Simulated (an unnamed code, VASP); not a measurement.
One calculation of RuW9, two programs

```
W Ru
1.0
     1.83806    2.59941    0.00000
    -3.67612    2.59941    0.00000
     0.00000    0.00000   21.00458
W Ru
9 1
Direct
  0.00000 0.00000 0.29078
  0.50000 0.50000 0.29063
  0.50000 0.00000 0.39358
  0.00000 0.50000 0.39376
  0.00000 0.00000 0.49948
  0.50000 0.50000 0.50201
  0.00000 0.50000 0.60942
  0.00000 0.00000 0.70773
  0.50000 0.50000 0.70793
  0.50000 0.00000 0.60470
```

Alike in both runs: functional PBE; k mesh 12 × 8 × 1; occupations methfessel-paxton of order 1, width 0.1 eV; no spin polarisation.

The unnamed code relaxed the structure, and its values are those at the end. VASP's run is a single point on that final structure, the one shown.

|  | VASP | unnamed code |
| --- | --- | --- |
| version | VASP 6.6.1 | unnamed code |
| potentials or method | VASP PAW PBE potentials, release 64 (W_sv, Ru_pv), cutoff 520 eV | scalar-relativistic, plane waves, PAW |
| valence electrons in the cell | 140 | 142 |

```csv
,VASP,unnamed code,unnamed code less VASP
gap on the k mesh at the Fermi level (eV),none,none,-
rms of the force components (eV/Å),0.014,0.001,-0.0122
```

A gap of «none» marks a metal or a gap that the smearing closes. VASP's potentials hold 140 valence electrons a cell and the unnamed code's 142, so a difference there can come from the potentials and not from the codes. The unnamed code's warnings: vacuum density over bound.

Neither program's run includes spin-orbit coupling.

Time and hardware:

|  | unnamed code | VASP |
| --- | --- | --- |
| wall time | 195 s | not given |
| run on | 4 threads | 1 core |
| processor | Intel Xeon Platinum 8488C (Sapphire Rapids) | Intel Xeon Platinum 8488C (Sapphire Rapids) |
| launch command | `dft run input.yaml --threads 4 --pin off --max-ram 10240MiB --backend cpu --events-out ev --progress --plain --runs-dir out` | `mpirun -np 1 vasp_std > vasp.out` |

Each time is that of a single run on a host shared with other jobs, which can slow it. The unnamed code's time covers its whole relaxation, of 6 steps. The unnamed code was a development build. These times show the scale of the cost.
